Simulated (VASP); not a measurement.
A run of VASP 6.6.1 is set up as follows.

INCAR

```
SYSTEM = NbTe2Mo3
  ALGO = Normal
  EDIFF = 1E-6
  ENCUT = 500
  GGA = PE
  GGA_COMPAT = .False.
  ISIF = 2
  ISMEAR = 0
  LASPH = .True.
  LCHARG = .False.
  LREAL = .False.
  LWAVE = .False.
  NBANDS = 42
  NELM = 120
  PREC = Accurate
  SIGMA = 0.2
```

The input KPOINTS:

```
k-points
0
Gamma
  5 5 2
  0 0 0
```

The input POSCAR:

```
NbTe2Mo3
1.0
    3.3070335923      0.0000000000      0.0000000000
    0.0000000000      3.3070335923      0.0000000000
    0.0000000000      0.0000000000     11.3505960244
Nb Te Mo
1 2 3
Direct
    0.0000000000      0.0000000000      0.4325325223
    0.5000000000      0.5000000000      0.8429224637
    0.0000000000      0.0000000000      0.1569744317
    0.5000000000      0.5000000000      0.5710100941
    0.5000000000      0.5000000000      0.2967912181
    0.0000000000      0.0000000000      0.6997692701
```

Potentials or basis: VASP PAW PBE potentials, release 64 (Nb_sv, Te, Mo_sv).

The run is started by

```sh
$ cat potpaw_PBE.64/Nb_sv/POTCAR potpaw_PBE.64/Te/POTCAR potpaw_PBE.64/Mo_sv/POTCAR > POTCAR
$ mpirun -np 1 vasp_std > vasp.out
```

Q: Estimate the largest force.

A: 0.070 eV/Å.

Q: Predict the pressure.

A: 0.5 GPa.

Q: What does it give for the band gap on the k mesh?

A: Zero (an odd number of electrons rules out a gap without spin polarisation).

Forces in eV/Å, atoms in the order of the input:
```
Nb   0.000  0.000  0.051
Te   0.000  0.000  0.070
Te   0.000  0.000 -0.059
Mo   0.000  0.000 -0.056
Mo   0.000  0.000 -0.043
Mo   0.000  0.000  0.036
```

Caveat: the k points lie up to 0.38 Å⁻¹ apart, too coarse for converged energies and pressures of a metal; spin-orbit coupling is left out, which moves the levels of the heavy elements; this functional lacks dispersion, which binds layers or chains, so the pressure and a relaxed spacing across them are unreliable.

The PBE single point behind this (6 atoms in its input) needed 83 s on one MPI rank of Intel Xeon (Emerald Rapids). The host was shared with other jobs.
